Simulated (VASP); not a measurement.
**Mg2BeS3: relaxation of cell and atoms with PBE**

Mg2BeS3:

```xyz
6
Lattice="4.7869 0.0000 0.0000 -2.3935 4.1456 0.0000 0.0000 0.0000 6.2014" Properties=species:S:1:pos:R:3 pbc="T T T"
Mg    0.0000    2.7637    0.0000
Mg    2.3935    1.3819    0.0000
Be    0.0000    0.0000    3.1007
S     3.0078    0.0000    3.1007
S    -1.5039    2.6048    3.1007
S     0.8896    1.5408    3.1007
```

The cell was generated, and may not be a known phase.

```json
{"Program": "VASP 6.6.1", "Task": "relaxation of cell and atoms", "Functional": "PBE", "Potentials or basis": "VASP PAW PBE potentials, release 64 (Mg, Be, S)", "Cutoff": "600 eV", "k mesh": "3 × 3 × 2", "Occupations": "gaussian, width 0.15 eV", "Spin": "no spin polarisation", "Dipole correction": "no", "Further INCAR settings": "ALGO = Normal; EDIFF = 1e-07; IBRION = 2; EDIFFG = -0.08; NSW = 36; ISIF = 3"}
```

The relaxed volume is 19.04 Å³/atom and the relaxed cell is a = 6.046 Å, b = 6.046 Å, c = 3.608 Å, α = 90.00°, β = 90.00°, γ = 120.00°. The space group after relaxing (to 0.1 Å) is P-62m (No. 189). The energy gained by relaxing is 1442.2 meV/atom. The ionic steps are 14, the pressure after relaxing is 0.0 GPa and the largest force after relaxing is 0.046 eV/Å. The band gap on the k mesh is 1.38 eV (least direct gap 1.82 eV).

Forces on the atoms (eV/Å):
```
Mg   0.000  0.000  0.000
Mg   0.000  0.000  0.000
Be   0.000  0.000  0.000
S    0.046  0.000  0.000
S   -0.023  0.040  0.000
S   -0.023 -0.040  0.000
```

Stress tensor (GPa, compression positive):
```
 0.22  0.00  0.00
 0.00  0.22  0.00
 0.00  0.00 -0.57
```

Step by step:
| step | energy change (eV) | largest force (eV/Å) | pressure (GPa) | volume (Å³) |
| --- | --- | --- | --- | --- |
| 1 | 0.0000 | 3.1111 | 13.09 | 123.06 |
| 2 | -1.9710 | 1.2903 | -5.14 | 153.86 |
| 3 | -2.0867 | 0.8386 | -2.46 | 145.84 |
| 4 | -2.6916 | 0.8561 | -3.13 | 140.87 |
| 5 | -4.5411 | 1.0584 | -3.31 | 129.70 |
| 6 | -8.0077 | 1.5980 | 8.00 | 102.18 |
| 7 | -8.2254 | 1.2588 | 6.44 | 104.15 |
| 8 | -8.2271 | 1.2097 | 6.26 | 104.44 |
| 9 | -8.4781 | 0.8748 | 2.98 | 108.59 |
| 10 | -8.6159 | 0.1528 | -2.46 | 118.84 |
| 11 | -8.6345 | 0.3182 | -1.38 | 116.28 |
| 12 | -8.6346 | 0.3381 | -1.25 | 115.98 |
| 13 | -8.6493 | 0.1810 | -0.60 | 115.00 |
| 14 | -8.6530 | 0.0459 | -0.04 | 114.22 |

Final structure:
```xyz
6
Lattice="6.0463 0.0000 0.0000 -3.0232 5.2363 0.0000 0.0000 0.0000 3.6076" Properties=species:S:1:pos:R:3 pbc="T T T"
Mg    0.0000    3.4908    0.0000
Mg    3.0232    1.7454    0.0000
Be    0.0000    0.0000    1.8038
S     4.0153    0.0000    1.8038
S    -2.0077    3.4774    1.8038
S     1.0155    1.7589    1.8038
```

Levels at points of the mesh, in eV from the valence-band top:
```tsv
k point	band 9	band 10	band 11	band 12	band 13	band 14	band 15	band 16
(0.00, 0.00, 0.00)	-0.40	-0.40	-0.37	-0.37	1.95	5.89	5.90	6.11
(0.00, 0.00, 0.50)	-3.07	-3.07	0.00	0.00	1.97	2.53	3.00	3.00
```

Run time: 4.7 min on 1 thread of AMD EPYC (Zen 3), on a shared host, peak memory 0.26 GiB.

Caveat: the k points lie up to 0.87 Å⁻¹ apart in the final cell, too coarse for converged energies, forces and pressures; a cell axis changed by over 15 % at a fixed basis, so the end point is rough; the relaxation stopped at a loose force limit of 0.08 eV/Å, so its end isn't a converged minimum. A k mesh can miss the band edges.
